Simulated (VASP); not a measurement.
A run of VASP 6.6.1 is set up as follows.

The input INCAR:

```
SYSTEM = Al3Cu
ALGO = Fast
EDIFF = 1E-6
ENCUT = 520
GGA = PS
ISIF = 2
ISMEAR = 0
LASPH = .True.
LCHARG = .False.
LREAL = .False.
LWAVE = .False.
NBANDS = 18
NELM = 80
PREC = Accurate
SIGMA = 0.15
```

Contents of KPOINTS:

```
k-points
0
Gamma
  18 18 6
  0 0 0
```

The input POSCAR:

```
Al3Cu
1.0
    2.7796830098      0.0000000000      0.0000000000
    0.0000000000      2.7796830098      0.0000000000
    0.0000000000      0.0000000000      7.6029571177
Al Cu
3 1
Direct
    0.0000000000      0.0000000000      0.4802708344
    0.5000000000      0.5000000000      0.2009592550
    0.5000000000      0.5000000000      0.7595824138
    0.0000000000      0.0000000000      0.0000000000
```

Potentials or basis: VASP PAW PBE potentials, release 64 (Al, Cu).

Run with:

```sh
$ cat potpaw_PBE.64/Al/POTCAR potpaw_PBE.64/Cu/POTCAR > POTCAR
$ mpirun -np 1 vasp_std > vasp.out
```

Problem. Predict the band gap on the k mesh.

Solution. Zero (bands 10 and 11 overlap by 6.11 eV).

Problem. What does it give for the pressure?

Solution. 0.7 GPa.

Problem. What does it give for the largest force?

Solution. 0.914 eV/Å.

Stress tensor (GPa, compression positive):
```
0.87 0.00 0.00
0.00 0.87 0.00
0.00 0.00 0.23
```

Caveat: the cell differs from its parent crystal (all Al atoms moved +0.150 Å, as atom 1 towards its neighbour atom 4 (Cu) at 3.801 Å); the PAW data sets were made with another functional, which shifts forces and pressure a little.

Timing: the PBEsol single point behind this (4 atoms in its input) took 3.9 min of wall time on one MPI rank of Intel Xeon Platinum 8259CL (Skylake/Cascade Lake). The host was shared with other jobs, which can slow a run.
